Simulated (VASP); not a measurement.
# MgZn3Te4 (P-43m) in VASP: notebook

Aim: see how the results for MgZn3Te4 move with the level of theory and the settings. Levels: PBE, LDA, r2SCAN. Tasks: single point.

All numbers are computed with VASP 6.6.1; they aren't measurements. Logs are shortened: lines on timing, memory, paths and dates and some standing lists are left out, and cuts for length are marked.

### Step 1. The cell of the first run

Symmetry: P-43m, No. 215, cubic system. Conventional cell: a = 6.265 Å, b = 6.265 Å, c = 6.265 Å, α = 90.00°, β = 90.00°, γ = 90.00°. Mg (site symmetry -43m) has 4 Te at 2.79 Å within 3.7 Å. Within 3.5 Å of Zn (site symmetry -42m) lie 4 Te at 2.69 Å. Within 3.5 Å of Te (site symmetry 3m) lie 3 Zn at 2.69 Å and 1 Mg at 2.79 Å.

### Step 2. Single point, PBE

INCAR reads:

```
PREC = Accurate
ENCUT = 600
EDIFF = 1E-6
ISMEAR = 0
SIGMA = 0.01
LREAL = F
LASPH = T
NELM = 120
ALGO = Normal
ISIF = 2
LWAVE = F
LCHARG = F
GGA = PE
NBANDS = 41
GGA_COMPAT = F
```

KPOINTS reads:

```
regular mesh
0
Gamma
  6 6 6
```

POSCAR reads:

```
MgZn3Te4
1.0
    6.2645666000      0.0000000000      0.0000000000
    0.0000000000      6.2645666000      0.0000000000
    0.0000000000      0.0000000000      6.2645666000
Mg Zn Te
1 3 4
Direct
    0.0000000000      0.0000000000      0.0000000000
    0.0000000000      0.5000000000      0.5000000000
    0.5000000000      0.0000000000      0.5000000000
    0.5000000000      0.5000000000      0.0000000000
    0.2567380000      0.2567380000      0.7432620000
    0.2567380000      0.7432620000      0.2567380000
    0.7432620000      0.2567380000      0.2567380000
    0.7432620000      0.7432620000      0.7432620000
```

Potentials or basis: VASP PAW PBE potentials, release 64 (Mg, Zn, Te).

Run with:

```bash
cat potpaw_PBE.64/Mg/POTCAR potpaw_PBE.64/Zn/POTCAR potpaw_PBE.64/Te/POTCAR > POTCAR
mpirun -np 1 vasp_std > vasp.out
```

OUTCAR:

```text
PREC = Accurate
   ENCUT = 600
   EDIFF = 1E-6
   ISMEAR = 0
   LREAL = F
   LASPH = T
   NELM = 120
   ISIF = 2
   GGA = PE

 ion  position               nearest neighbor table
   1  0.000  0.000  0.000-   5 2.79   6 2.79   7 2.79   8 2.79
   2  0.000  0.500  0.500-   5 2.69   6 2.69   7 2.69   8 2.69
   3  0.500  0.000  0.500-   5 2.69   6 2.69   7 2.69   8 2.69
   4  0.500  0.500  0.000-   5 2.69   6 2.69   7 2.69   8 2.69
   5  0.257  0.257  0.743-   2 2.69   3 2.69   4 2.69   1 2.79
   6  0.257  0.743  0.257-   2 2.69   3 2.69   4 2.69   1 2.79
   7  0.743  0.257  0.257-   2 2.69   3 2.69   4 2.69   1 2.79
   8  0.743  0.743  0.743-   2 2.69   3 2.69   4 2.69   1 2.79

  LATTYP: Found a simple cubic cell.
 ALAT       =     6.2645666000

  Lattice vectors:

 A1 = (   6.2645666000,   0.0000000000,   0.0000000000)
 A2 = (   0.0000000000,   6.2645666000,   0.0000000000)
 A3 = (   0.0000000000,   0.0000000000,   6.2645666000)

Analysis of symmetry for initial positions (statically):
=====================================================================
 Subroutine PRICEL returns:
 Original cell was already a primitive cell.

 Routine SETGRP: Setting up the symmetry group for a
 simple cubic supercell.

 Subroutine GETGRP returns: Found 24 space group operations
 (whereof 24 operations were pure point group operations)
 out of a pool of 48 trial point group operations.

The static configuration has the point symmetry T_d .

Analysis of symmetry for dynamics (positions and initial velocities):
=====================================================================
 Subroutine PRICEL returns:
 Original cell was already a primitive cell.

 Routine SETGRP: Setting up the symmetry group for a
 simple cubic supercell.

 Subroutine GETGRP returns: Found 24 space group operations
 (whereof 24 operations were pure point group operations)
 out of a pool of 48 trial point group operations.

The dynamic configuration has the point symmetry T_d .

 Subroutine INISYM returns: Found 24 space group operations
 (whereof 24 operations are pure point group operations),
 and found     1 'primitive' translations

----------------------------------------------------------------------------------------

                                     Primitive cell

  volume of cell :     245.8516

  direct lattice vectors                    reciprocal lattice vectors
     6.264566600  0.000000000  0.000000000     0.159627962  0.000000000  0.000000000
     0.000000000  6.264566600  0.000000000     0.000000000  0.159627962  0.000000000
     0.000000000  0.000000000  6.264566600     0.000000000  0.000000000  0.159627962

  length of vectors
     6.264566600  6.264566600  6.264566600     0.159627962  0.159627962  0.159627962

  position of ions in fractional coordinates (direct lattice)
     0.000000000  0.000000000  0.000000000
     0.000000000  0.500000000  0.500000000
     0.500000000  0.000000000  0.500000000
     0.500000000  0.500000000  0.000000000
     0.256738000  0.256738000  0.743262000
     0.256738000  0.743262000  0.256738000
     0.743262000  0.256738000  0.256738000
     0.743262000  0.743262000  0.743262000

  ion indices of the primitive-cell ions
   primitive index   ion index
                 1           1
                 2           2
                 3           3
                 4           4
                 5           5
                 6           6
                 7           7
                 8           8

----------------------------------------------------------------------------------------

 KPOINTS: regular mesh

Automatic generation of k-mesh.
 Grid dimensions read from file:
 generate k-points for:    6    6    6

 Generating k-lattice:

  Cartesian coordinates                     Fractional coordinates (reciprocal lattice)
     0.026604660  0.000000000  0.000000000     0.166666667  0.000000000  0.000000000
     0.000000000  0.026604660  0.000000000     0.000000000  0.166666667  0.000000000
     0.000000000  0.000000000  0.026604660     0.000000000  0.000000000  0.166666667

  Length of vectors
     0.026604660  0.026604660  0.026604660

  Shift w.r.t. Gamma in fractional coordinates (k-lattice)
     0.000000000  0.000000000  0.000000000

 Subroutine IBZKPT returns following result:
 ===========================================

 Found     20 irreducible k-points:

 Following reciprocal coordinates:
            Coordinates               Weight
  0.000000  0.000000  0.000000      1.000000
  0.166667  0.000000  0.000000      6.000000
  0.333333  0.000000  0.000000      6.000000
  0.500000  0.000000  0.000000      3.000000
  0.166667  0.166667  0.000000     12.000000
  0.333333  0.166667  0.000000     24.000000
[... 12 lines left out ...]
  0.500000  0.500000  0.333333      6.000000
  0.500000  0.500000  0.500000      1.000000
   k-points           NKPTS =     20   k-points in BZ     NKDIM =     20   number of bands    NBANDS=     41
   number of dos      NEDOS =    301   number of ions     NIONS =      8
   total plane-waves  NPLWV = 125000
   dimension x,y,z NGX =    50 NGY =   50 NGZ =   50
   dimension x,y,z NGXF=   100 NGYF=  100 NGZF=  100
   ions per type =               1   3   4
   NGX,Y,Z   is equivalent  to a cutoff of  13.27, 13.27, 13.27 a.u.
   NGXF,Y,Z  is equivalent  to a cutoff of  26.54, 26.54, 26.54 a.u.
 SYSTEM =  unknown system
   PREC   = accura    normal or accurate (medium, high low for compatibility)
   ISTART =      0    job   : 0-new  1-cont  2-samecut
   ICHARG =      2    charge: 1-file 2-atom 10-const
   ISPIN  =      1    spin polarized calculation?
   LNONCOLLINEAR =      F non collinear calculations
   LSORBIT =      F    spin-orbit coupling
   LASPH  =      T    aspherical Exc in radial PAW
   ENCUT  =  600.0 eV  44.10 Ry    6.64 a.u.  12.51 12.51 12.51*2*pi/ulx,y,z
   NELM   =    120;   NELMIN=  2; NELMDL= -5     # of ELM steps
   EDIFF  = 0.1E-05   stopping-criterion for ELM
   LREAL  =      F    real-space projection
   EDIFFG = 0.1E-04   stopping-criterion for IOM
   NSW    =      0    number of steps for IOM
   IBRION =     -1    ionic relax: 0-MD 1-quasi-New 2-CG
   NFREE  =      0    steps in history (QN), initial steepest desc. (CG)
   ISIF   =      2    stress and relaxation
   ISYM   =      2    0-nonsym 1-usesym 2-fastsym
   POTIM  = 0.5000    time-step for ionic-motion
   TEBEG  =    0.0;   TEEND  =   0.0 temperature during run
   PSTRESS=    0.0 pullay stress
   NELECT =      62.0000    total number of electrons
   NUPDOWN=      -1.0000    fix difference up-down
   EMIN   =  10.00;   EMAX   =-10.00  energy-range for DOS
   EFERMI =   0.00;   METHOD = LEGACY
   ISMEAR =     0;   SIGMA  =   0.01  broadening in eV -4-tet -1-fermi 0-gaus
   EFERMI_NEDOS =   21; number of points for ismear=-14 and -15
   IALGO  =     38    algorithm
   IMIX   =      4    mixing-type and parameters
     AMIX     =   0.40;   BMIX     =  1.00
     AMIX_MAG =   1.60;   BMIX_MAG =  1.00
  volume/ion in A,a.u.               =      30.73       207.39
  Fermi-wavevector in a.u.,A,eV,Ry     =   1.034303  1.954549 14.555271  1.069782
  Thomas-Fermi vector in A             =   2.168591
   LORBIT       =      0    0 simple, 1 ext, 2 COOP (PROOUT), +10 PAW based schemes
   GGA     = PE    functional components
   LHFCALC =     F    Hartree Fock is set to
   AEXX    =    0.0000 exact exchange contribution
   IVDW    =     0    specifies the selected vdW correction
   LEPSILON=     F    determine dielectric tensor
   LRPA    =     F    only Hartree local field effects (RPA)
 non-spin polarized calculation
 Gauss-broadening in eV      SIGMA  =   0.01
  energy-cutoff  :      600.00
  volume of cell :      245.85
 maximum number of plane-waves:      8260
   NGX = 25   NGY = 25   NGZ = 25

 number of electron      62.0000077 magnetization

 Free energy of the ion-electron system (eV)
  ---------------------------------------------------
  ext. energy  EPLUGINS =         0.00000000
  ---------------------------------------------------
  free energy    TOTEN  =       -21.86713793 eV

  energy without entropy =      -21.86713793  energy(sigma->0) =      -21.86713793

 E-fermi :   2.6042     XC(G=0):  -8.4991

 val. band max:        2.5279341829   @ k =   0.0000   0.0000   0.0000
 cond. band min:       3.7657199083   @ k =   0.0000   0.0000   0.0000
 fundamental gap:      1.2377857254
 Fermi energy:         2.6041844053

 k-point     1 :       0.0000    0.0000    0.0000
  band No.  band energies     occupation
      1      -8.6358      2.00000
      2      -7.6359      2.00000
      3      -7.6359      2.00000
      4      -7.6359      2.00000
      5      -4.0303      2.00000
      6      -4.0303      2.00000
[... 33 lines left out ...]
     40       7.2402      0.00000
     41       7.2402      0.00000

 k-point     2 :       0.1667    0.0000    0.0000
  band No.  band energies     occupation
      1      -8.5811      2.00000
      2      -7.7168      2.00000
      3      -7.6347      2.00000
      4      -7.6347      2.00000
      5      -4.0289      2.00000
      6      -4.0273      2.00000
[... 33 lines left out ...]
     40       7.5164      0.00000
     41       7.5164      0.00000

 k-point     3 :       0.3333    0.0000    0.0000
  band No.  band energies     occupation
      1      -8.4267      2.00000
      2      -7.9223      2.00000
      3      -7.6323      2.00000
      4      -7.6323      2.00000
      5      -4.0210      2.00000
      6      -4.0187      2.00000
[... 699 lines left out ...]
      2      -7.9138      2.00000
      3      -7.9138      2.00000
      4      -7.8510      2.00000
      5      -4.0233      2.00000
      6      -4.0233      2.00000
[... 33 lines left out ...]
     40       7.7239      0.00000
     41       7.7891      0.00000

 k-point    20 :       0.5000    0.5000    0.5000
  band No.  band energies     occupation
      1      -7.9088      2.00000
      2      -7.9088      2.00000
      3      -7.9088      2.00000
      4      -7.8624      2.00000
      5      -4.0258      2.00000
      6      -4.0258      2.00000
[... 33 lines left out ...]
     40       7.6481      0.00000
     41       7.8749      0.00000

------------------------ aborting loop because EDIFF is reached ----------------------------------------

  FORCE on cell =-STRESS in cart. coord.  units (eV):
  Direction    XX          YY          ZZ          XY          YZ          ZX
  --------------------------------------------------------------------------------------
  -------------------------------------------------------------------------------------
  Total        0.0357074      0.0357074      0.0357074     -0.0000000     -0.0000000      0.0000000
  in kB        0.2326994      0.2326994      0.2326994     -0.0000000     -0.0000000      0.0000000
  external PRESSURE =       0.2326994 kB  Pullay stress =       0.0000000 kB

 VOLUME and BASIS-vectors are now :
 -----------------------------------------------------------------------------
  energy-cutoff  :      600.00
  volume of cell :      245.85
      direct lattice vectors                 reciprocal lattice vectors
     6.264566600  0.000000000  0.000000000     0.159627962  0.000000000  0.000000000
     0.000000000  6.264566600  0.000000000     0.000000000  0.159627962  0.000000000
     0.000000000  0.000000000  6.264566600     0.000000000  0.000000000  0.159627962

 POSITION                                       TOTAL-FORCE (eV/Angst)
 -----------------------------------------------------------------------------------
      0.00000      0.00000      0.00000        -0.000000     -0.000000      0.000000
      0.00000      3.13228      3.13228        -0.000000     -0.000000     -0.000000
      3.13228      0.00000      3.13228        -0.000000     -0.000000     -0.000000
      3.13228      3.13228      0.00000        -0.000000     -0.000000      0.000000
      1.60835      1.60835      4.65621        -0.004490     -0.004490      0.004490
      1.60835      4.65621      1.60835        -0.004490      0.004490     -0.004490
      4.65621      1.60835      1.60835         0.004490     -0.004490     -0.004490
      4.65621      4.65621      4.65621         0.004490      0.004490      0.004490
 -----------------------------------------------------------------------------------
    total drift:                               -0.000000     -0.000000     -0.000000

  FREE ENERGIE OF THE ION-ELECTRON SYSTEM (eV)
  ---------------------------------------------------
  free  energy   TOTEN  =       -21.8671379342 eV

  energy  without entropy=      -21.8671379342  energy(sigma->0) =      -21.86713793
```

Wall time 4.9 min (1 thread of Oxide Virtual Turin-like, shared host); peak memory 0.46 GiB.

What came out:

```yaml
Free_energy: -21.8671 eV
Pressure: 0.0 GPa
Largest_force: 0.008 eV/Å
Band_gap_on_the_k_mesh: 1.24 eV
```

Forces on the atoms (eV/Å):
```
Mg   0.000  0.000  0.000
Zn   0.000  0.000  0.000
Zn   0.000  0.000  0.000
Zn   0.000  0.000  0.000
Te  -0.004 -0.004  0.004
Te  -0.004  0.004 -0.004
Te   0.004 -0.004 -0.004
Te   0.004  0.004  0.004
```

Caveat: spin-orbit coupling is left out, which moves the levels of the heavy elements.

(Part 1 of 3 ends here.)
